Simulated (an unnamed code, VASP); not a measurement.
## One calculation of Sb2Pt, two programs

```xyz
6
Lattice="5.3643 0.0000 0.0000 0.0000 6.5625 0.0000 0.0000 0.0000 4.1607" Properties=species:S:1:pos:R:3 pbc="T T T"
Sb    1.1588    2.4239    0.0000
Sb    4.2055    4.1386    0.0000
Sb    3.8409    0.8574    2.0803
Sb    1.5234    5.7051    2.0803
Pt    0.0000    0.0000    0.0000
Pt    2.6821    3.2812    2.0803
```

Alike in both runs: task single point; functional PBE; k mesh 6 × 6 × 8; occupations gaussian, width 0.1 eV; no spin polarisation.

|  | VASP | unnamed code |
| --- | --- | --- |
| version | VASP 6.6.1 | unnamed code |
| potentials or method | VASP PAW PBE potentials, release 64 (Sb, Pt) | scalar-relativistic, plane waves, PAW |
| plane-wave cutoff (eV) | 520 | 420 |
| valence electrons in the cell | 40 | 96 |

```csv
,VASP,unnamed code,unnamed code less VASP
gap on the k mesh at the Fermi level (eV),none,none,-
pressure (GPa),-0.3,0.0,+0.31
rms of the force components (eV/Å),0.015,0.004,-0.0105
```

Atom by atom the forces differ by 0.012 eV/Å (rms over components). A gap of «none» marks a metal or a gap that the smearing closes. The functional is the same, so the differences come from potentials, cutoffs and numerics. VASP's potentials hold 40 valence electrons a cell and the unnamed code's 96, so a difference there can come from the potentials and not from the codes.

Neither program's run includes spin-orbit coupling.

How long it took:

- unnamed code: 176 s of wall time on 1 thread of an Arm Neoverse V2, started by `dft run input.yaml --threads 1 --pin off --max-ram 2560MiB --backend cpu --events-out ev --progress --plain --runs-dir out`.

Each time is that of a single run on a shared host, so it is rough. A run may also have computed things that aren't shown. The unnamed code was a development build. These times show the scale of the cost.
